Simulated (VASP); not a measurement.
# ZnF2: single point with PBE

Crystal: ZnF2.

```
Zn F
1.0
     0.00000    2.49265    2.49265
     2.49265    0.00000    2.49265
     2.49265    2.49265    0.00000
Zn F
1 2
Direct
  0.00000 0.00000 0.00000
  0.25000 0.25000 0.25000
  0.75000 0.75000 0.75000
```

```yaml
Program: VASP 6.6.1
Task: single point
Functional: PBE
Potentials_or_basis: VASP PAW PBE potentials, release 64 (Zn, F)
Cutoff: 600 eV
k_mesh: 8 × 8 × 8
Occupations: fermi-dirac, width 0.02 eV
Spin: no spin polarisation
Dipole_correction: no
Further_INCAR_settings: ALGO = Normal; EDIFF = 1e-06; NBANDS = 20
```

```
Pressure               : 7.5 GPa
Band gap on the k mesh : 3.51 eV (least direct gap 4.19 eV)
```

Levels at points of the mesh, in eV from the valence-band top:
| k point | band 9 | band 10 | band 11 | band 12 | band 13 | band 14 | band 15 | band 16 | band 17 | band 18 |
| --- | --- | --- | --- | --- | --- | --- | --- | --- | --- | --- |
| (0.00, 0.00, 0.00) | -1.20 | -1.20 | -0.68 | -0.68 | -0.68 | 3.51 | 12.75 | 12.75 | 12.75 | 18.49 |
| (0.50, 0.00, 0.00) | -2.65 | -2.42 | -2.42 | -0.56 | -0.56 | 7.74 | 10.22 | 14.98 | 14.98 | 19.37 |
| (0.50, 0.50, 0.00) | -2.71 | -2.60 | -0.50 | -0.11 | -0.11 | 8.11 | 10.52 | 12.57 | 15.46 | 15.46 |

Run time: 15 s on 1 thread of Intel(R) Xeon(R) Platinum 8488C (Sapphire Rapids), on a shared host, peak memory 0.16 GiB.

Caveat: the cell stands under pressure; the structure was generated, so it needn't be the stable form of ZnF2. A k mesh can miss the band edges.
